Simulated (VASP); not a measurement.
Al2Si, 3 atoms in the cell. The cell holds a slab with vacuum, 3 atoms: a = 2.857 Å, b = 4.041 Å, c = 18.858 Å, α = 90.00°, β = 90.00°, γ = 90.00°. 

- Program: VASP 6.6.1
- Task: single point
- Functional: PBE
- Potentials or basis: VASP PAW PBE potentials, release 64 (Al, Si)
- Cutoff: 400 eV
- k mesh: 13 × 9 × 1
- Occupations: fermi-dirac, width 0.08 eV
- Spin: no spin polarisation
- Dipole correction: yes
- Further INCAR settings: ALGO = Normal; EDIFF = 1e-06; NBANDS = 12; NELMDL = -8

Potentials or basis: VASP PAW PBE potentials, release 64 (Al, Si).

Command:

```sh
$ cat potpaw_PBE.64/Al/POTCAR potpaw_PBE.64/Si/POTCAR > POTCAR
$ mpirun -np 1 vasp_std > vasp.out
```

Hardware: 1 thread of Intel Xeon 8481C (shared host).

Q: Estimate the wall time of this run.

A: Wall time 80 s on 1 thread of Intel Xeon 8481C (shared host), peak memory 0.27 GiB. Counts: scf iterations 24, k points 35.
